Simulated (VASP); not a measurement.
# Rh in VASP: notebook

Runs on Rh. Level: PBEsol. Tasks: single point, relaxation of cell and atoms.

Everything below comes from runs of VASP 6.6.1. Logs are shortened: lines on timing, memory, paths and dates and some standing lists are left out, and cuts for length are marked.

## (1) The cell of the first run

The typed cell holds 1 atom: a = 2.676 Å, b = 2.676 Å, c = 2.676 Å, α = 120.02°, β = 120.02°, γ = 89.96°.

## (2) Single point, PBEsol

The input, INCAR:

```
PREC     = Accurate       # precision mode
ENCUT    = 500            # plane-wave cutoff, eV
EDIFF    = 1E-6           # SCF threshold, eV
ISMEAR   = 0              # smearing method
SIGMA    = 0.1            # smearing width, eV
LREAL    = False          # projectors in reciprocal space
LASPH    = True           # aspherical terms in the spheres
NELM     = 120            # most SCF steps
ALGO     = Normal         # electronic algorithm
ISIF     = 2              # what is computed and relaxed
LWAVE    = False          # write WAVECAR
LCHARG   = False          # write CHGCAR
GGA      = PS             # functional
NBANDS   = 14             # bands
GGA_COMPAT= False
```

The input, KPOINTS:

```
Automatic mesh
0
Gamma
  8 8 8
```

The input, POSCAR:

```
Rh
1.0
   -1.3376195361      1.3376195361      1.8930390647
    1.3376195361     -1.3376195361      1.8930390647
    1.3376195361      1.3376195361     -1.8930390647
Rh
1
Direct
    0.0000000000      0.0000000000      0.0000000000
```

Potentials or basis: VASP PAW PBE potentials, release 64 (Rh_pv).

The run is started by

```console
$ cat potpaw_PBE.64/Rh_pv/POTCAR > POTCAR
$ mpirun -np 1 vasp_std > vasp.out
```

OUTCAR:

```text
PREC = Accurate
   ENCUT = 500
   EDIFF = 1E-6
   ISMEAR = 0
   LREAL = False
   LASPH = True
   NELM = 120
   ISIF = 2
   GGA = PS

 ion  position               nearest neighbor table
   1  0.000  0.000  0.000-

  LATTYP: Found a body centered tetragonal cell.
 ALAT       =     2.6752390722
 C/A-ratio  =     1.4152298270

  Lattice vectors:

 A1 = (  -1.3376195361,   1.3376195361,   1.8930390647)
 A2 = (   1.3376195361,  -1.3376195361,   1.8930390647)
 A3 = (   1.3376195361,   1.3376195361,  -1.8930390647)

Analysis of symmetry for initial positions (statically):
=====================================================================
 Subroutine PRICEL returns:
 Original cell was already a primitive cell.

 Routine SETGRP: Setting up the symmetry group for a
 body centered tetragonal supercell.

 Subroutine GETGRP returns: Found 16 space group operations
 (whereof 16 operations were pure point group operations)
 out of a pool of 16 trial point group operations.

The static configuration has the point symmetry D_4h.

Analysis of symmetry for dynamics (positions and initial velocities):
=====================================================================
 Subroutine PRICEL returns:
 Original cell was already a primitive cell.

 Routine SETGRP: Setting up the symmetry group for a
 body centered tetragonal supercell.

 Subroutine GETGRP returns: Found 16 space group operations
 (whereof 16 operations were pure point group operations)
 out of a pool of 16 trial point group operations.

The dynamic configuration has the point symmetry D_4h.

 Subroutine INISYM returns: Found 16 space group operations
 (whereof 16 operations are pure point group operations),
 and found     1 'primitive' translations

----------------------------------------------------------------------------------------

                                     Primitive cell

  volume of cell :      13.5483

  direct lattice vectors                    reciprocal lattice vectors
    -1.337619536  1.337619536  1.893039065     0.000000000  0.373798368  0.264125558
     1.337619536 -1.337619536  1.893039065     0.373798368  0.000000000  0.264125558
     1.337619536  1.337619536 -1.893039065     0.373798368  0.373798368  0.000000000

  length of vectors
     2.676200468  2.676200468  2.676200468     0.457698078  0.457698078  0.528630722

  position of ions in fractional coordinates (direct lattice)
     0.000000000  0.000000000  0.000000000

  ion indices of the primitive-cell ions
   primitive index   ion index
                 1           1

----------------------------------------------------------------------------------------

 KPOINTS: Automatic mesh

Automatic generation of k-mesh.
 Grid dimensions read from file:
 generate k-points for:    8    8    8

 Generating k-lattice:

  Cartesian coordinates                     Fractional coordinates (reciprocal lattice)
     0.000000000  0.046724796  0.033015695     0.125000000 -0.000000000  0.000000000
     0.046724796  0.000000000  0.033015695    -0.000000000  0.125000000  0.000000000
     0.046724796  0.046724796  0.000000000     0.000000000  0.000000000  0.125000000

  Length of vectors
     0.057212260  0.057212260  0.066078840

  Shift w.r.t. Gamma in fractional coordinates (k-lattice)
     0.000000000  0.000000000  0.000000000

 Subroutine IBZKPT returns following result:
 ===========================================

 Found     59 irreducible k-points:

 Following reciprocal coordinates:
            Coordinates               Weight
  0.000000  0.000000  0.000000      1.000000
  0.125000  0.000000  0.000000      8.000000
  0.250000  0.000000  0.000000      8.000000
  0.375000  0.000000  0.000000      8.000000
  0.500000  0.000000  0.000000      4.000000
  0.125000  0.125000  0.000000      8.000000
[... 16 lines left out ...]
  0.250000  0.125000  0.125000     16.000000
  0.375000  0.125000  0.125000      8.000000
 [... further k-points ...]
   k-points           NKPTS =     59   k-points in BZ     NKDIM =     59   number of bands    NBANDS=     14
   number of dos      NEDOS =    301   number of ions     NIONS =      1
   total plane-waves  NPLWV =   8000
   dimension x,y,z NGX =    20 NGY =   20 NGZ =   20
   dimension x,y,z NGXF=    40 NGYF=   40 NGZF=   40
   ions per type =               1
   NGX,Y,Z   is equivalent  to a cutoff of  12.42, 12.42, 12.42 a.u.
   NGXF,Y,Z  is equivalent  to a cutoff of  24.85, 24.85, 24.85 a.u.
 SYSTEM =  unknown system
   PREC   = accura    normal or accurate (medium, high low for compatibility)
   ISTART =      0    job   : 0-new  1-cont  2-samecut
   ICHARG =      2    charge: 1-file 2-atom 10-const
   ISPIN  =      1    spin polarized calculation?
   LNONCOLLINEAR =      F non collinear calculations
   LSORBIT =      F    spin-orbit coupling
   LASPH  =      T    aspherical Exc in radial PAW
   ENCUT  =  500.0 eV  36.75 Ry    6.06 a.u.   4.88  4.88  4.88*2*pi/ulx,y,z
   NELM   =    120;   NELMIN=  2; NELMDL= -5     # of ELM steps
   EDIFF  = 0.1E-05   stopping-criterion for ELM
   LREAL  =      F    real-space projection
   EDIFFG = 0.1E-04   stopping-criterion for IOM
   NSW    =      0    number of steps for IOM
   IBRION =     -1    ionic relax: 0-MD 1-quasi-New 2-CG
   NFREE  =      0    steps in history (QN), initial steepest desc. (CG)
   ISIF   =      2    stress and relaxation
   ISYM   =      2    0-nonsym 1-usesym 2-fastsym
   POTIM  = 0.5000    time-step for ionic-motion
   TEBEG  =    0.0;   TEEND  =   0.0 temperature during run
   PSTRESS=    0.0 pullay stress
   NELECT =      15.0000    total number of electrons
   NUPDOWN=      -1.0000    fix difference up-down
   EMIN   =  10.00;   EMAX   =-10.00  energy-range for DOS
   EFERMI =   0.00;   METHOD = LEGACY
   ISMEAR =     0;   SIGMA  =   0.10  broadening in eV -4-tet -1-fermi 0-gaus
   EFERMI_NEDOS =   21; number of points for ismear=-14 and -15
   IALGO  =     38    algorithm
   IMIX   =      4    mixing-type and parameters
     AMIX     =   0.40;   BMIX     =  1.00
     AMIX_MAG =   1.60;   BMIX_MAG =  1.00
  volume/ion in A,a.u.               =      13.55        91.43
  Fermi-wavevector in a.u.,A,eV,Ry     =   1.693598  3.200436 39.025238  2.868274
  Thomas-Fermi vector in A             =   2.774975
   LORBIT       =      0    0 simple, 1 ext, 2 COOP (PROOUT), +10 PAW based schemes
   GGA     = PS    functional components
   LHFCALC =     F    Hartree Fock is set to
   AEXX    =    0.0000 exact exchange contribution
   IVDW    =     0    specifies the selected vdW correction
   LEPSILON=     F    determine dielectric tensor
   LRPA    =     F    only Hartree local field effects (RPA)
 non-spin polarized calculation
 Gauss-broadening in eV      SIGMA  =   0.10
  energy-cutoff  :      500.00
  volume of cell :       13.55
 maximum number of plane-waves:       360
   NGX =  9   NGY =  9   NGZ =  9

 number of electron      15.0000007 magnetization

 Free energy of the ion-electron system (eV)
  ---------------------------------------------------
  ext. energy  EPLUGINS =         0.00000000
  ---------------------------------------------------
  free energy    TOTEN  =        -8.10605219 eV

  energy without entropy =       -8.09640847  energy(sigma->0) =       -8.10123033

 E-fermi :  12.0655     XC(G=0): -14.3082

 val. band max:       12.0386059217   @ k =  -0.2500   0.3750   0.2500
 cond. band min:      12.1369053600   @ k =   0.3750   0.0000   0.0000
 fundamental gap:      0.0982994383
 Fermi energy:        12.0654625356

 k-point     1 :       0.0000    0.0000    0.0000
  band No.  band energies     occupation
      1     -34.2961      2.00000
      2     -34.2958      2.00000
      3     -34.2958      2.00000
      4       3.8627      2.00000
      5       8.8723      2.00000
      6       8.8803      2.00000
      7       8.8803      2.00000
      8      11.0481      2.00000
      9      11.0578      2.00000
     10      27.9378      0.00000
     11      32.4252      0.00000
     12      33.4708      0.00000
     13      33.4935      0.00000
     14      33.4935      0.00000

 k-point     2 :       0.1250    0.0000    0.0000
  band No.  band energies     occupation
      1     -34.4133      2.00000
      2     -34.3119      2.00000
      3     -34.3116      2.00000
      4       4.4751      2.00000
      5       8.6342      2.00000
      6       9.0957      2.00000
      7       9.1012      2.00000
      8      10.9442      2.00000
      9      10.9523      2.00000
     10      28.7858      0.00000
     11      30.9229      0.00000
     12      32.4285      0.00000
     13      34.3973      0.00000
     14      34.4127      0.00000

 k-point     3 :       0.2500    0.0000    0.0000
  band No.  band energies     occupation
      1     -34.6914      2.00000
      2     -34.3500      2.00000
      3     -34.3494      2.00000
      4       5.6831      2.00000
      5       8.7285      2.00000
      6       9.2500      2.00000
      7       9.2576      2.00000
      8      11.2086      2.00000
      9      11.2114      2.00000
     10      27.1820      0.00000
     11      29.5927      0.00000
     12      32.4271      0.00000
     13      36.5679      0.00000
     14      36.5804      0.00000
[... 324 lines left out ...]
 k-point    23 :       0.2500    0.1250    0.1250
  band No.  band energies     occupation
      1     -34.9042      2.00000
      2     -34.5800      2.00000
      3     -34.4440      2.00000
      4       6.9667      2.00000
      5       8.0305      2.00000
      6       8.5668      2.00000
      7      10.2828      2.00000
      8      11.9209      1.95915
      9      15.2089      0.00000
     10      23.7477      0.00000
     11      28.0028      0.00000
     12      29.8387      0.00000
     13      32.4308      0.00000
     14      34.5159      0.00000

 k-point    24 :       0.3750    0.1250    0.1250
  band No.  band energies     occupation
      1     -34.9670      2.00000
      2     -34.6068      2.00000
      3     -34.4685      2.00000
      4       6.8954      2.00000
      5       7.7841      2.00000
      6       9.2940      2.00000
      7       9.9896      2.00000
      8      12.4455      0.00000
      9      17.4861      0.00000
     10      20.5517      0.00000
     11      28.1701      0.00000
     12      28.9639      0.00000
     13      32.4317      0.00000
     14      33.2535      0.00000

 [... further k-points ...]
[... 5 lines left out ...]
  --------------------------------------------------------------------------------------
  -------------------------------------------------------------------------------------
  Total       -0.0044662     -0.0044662     -0.0195105      0.0000000     -0.0000000      0.0000000
  in kB       -0.5281524     -0.5281524     -2.3072523      0.0000000     -0.0000000      0.0000000
  external PRESSURE =      -1.1211857 kB  Pullay stress =       0.0000000 kB

 VOLUME and BASIS-vectors are now :
 -----------------------------------------------------------------------------
  energy-cutoff  :      500.00
  volume of cell :       13.55
      direct lattice vectors                 reciprocal lattice vectors
    -1.337619536  1.337619536  1.893039065     0.000000000  0.373798368  0.264125558
     1.337619536 -1.337619536  1.893039065     0.373798368  0.000000000  0.264125558
     1.337619536  1.337619536 -1.893039065     0.373798368  0.373798368  0.000000000

 POSITION                                       TOTAL-FORCE (eV/Angst)
 -----------------------------------------------------------------------------------
      0.00000      0.00000      0.00000        -0.000000      0.000000      0.000000
 -----------------------------------------------------------------------------------
    total drift:                                0.000000     -0.000000      0.000000

  FREE ENERGIE OF THE ION-ELECTRON SYSTEM (eV)
  ---------------------------------------------------
  free  energy   TOTEN  =        -8.1060521895 eV

  energy  without entropy=       -8.0964084652  energy(sigma->0) =       -8.10123033
```

Wall time 4.4 s (1 thread of Intel Xeon 6975P-C (Granite Rapids), shared host); peak memory 0.13 GiB.

Results:

```yaml
Free_energy: -8.1061 eV
Pressure: -0.1 GPa
```

Levels at points of the mesh, in eV from the Fermi level:
```csv
k point,band 4,band 5,band 6,band 7,band 8,band 9,band 10,band 11
"(0.00, 0.00, 0.00)",-8.20,-3.19,-3.19,-3.19,-1.02,-1.01,15.87,20.36
"(0.50, 0.00, 0.00)",-6.32,-3.26,-3.25,0.58,0.59,0.60,8.72,15.39
"(0.50, 0.50, 0.00)",-6.51,-6.14,0.57,1.00,1.01,3.16,12.40,13.27
"(0.50, 0.50, 0.50)",-6.51,-6.14,0.57,1.00,1.00,3.15,12.38,13.29
```

Caveat: the k points lie up to 0.42 Å⁻¹ apart; the PAW data sets were made with another functional, which shifts forces and pressure a little.

[end of part 1 of 2]
